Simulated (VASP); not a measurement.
ZnO, 24 atoms in the cell. The cell holds a slab with vacuum, 24 atoms: a = 6.509 Å, b = 5.256 Å, c = 22.577 Å, α = 90.00°, β = 90.00°, γ = 90.00°. 

```yaml
Program: VASP 6.6.1
Task: relaxation of the atoms
Functional: PBE
Dispersion: D3(BJ)
Potentials_or_basis: VASP PAW PBE potentials, release 64 (Zn, O)
Cutoff: 520 eV
k_mesh: 3 × 3 × 1
Occupations: gaussian, width 0.05 eV
Spin: no spin polarisation
Dipole_correction: yes
Atoms_held_fixed_from_0: "[0, 1, 2, 3, 4, 5, 12, 13, 14, 15, 16, 17]"
Further_INCAR_settings: LREAL = Auto; ALGO = Normal; EDIFF = 1e-06; IBRION = 2; EDIFFG = -0.03; NSW = 90
```

Potentials or basis: VASP PAW PBE potentials, release 64 (Zn, O).

Command:

```sh
$ cat potpaw_PBE.64/Zn/POTCAR potpaw_PBE.64/O/POTCAR > POTCAR
$ mpirun -np 1 vasp_std > vasp.out
```

Hardware: 1 × NVIDIA H100 80GB with 1 thread of Intel(R) Xeon(R) Platinum 8481C CPU @ 2.70GHz (Sapphire Rapids), with other jobs on the host.

Q: How long does it take, and how much memory?

A: Run time: 31 min on 1 × NVIDIA H100 80GB with 1 thread of Intel(R) Xeon(R) Platinum 8481C CPU @ 2.70GHz (Sapphire Rapids) (shared host), peak memory 1.6 GiB. Counts: scf iterations 253, k points 4, ion steps 18.
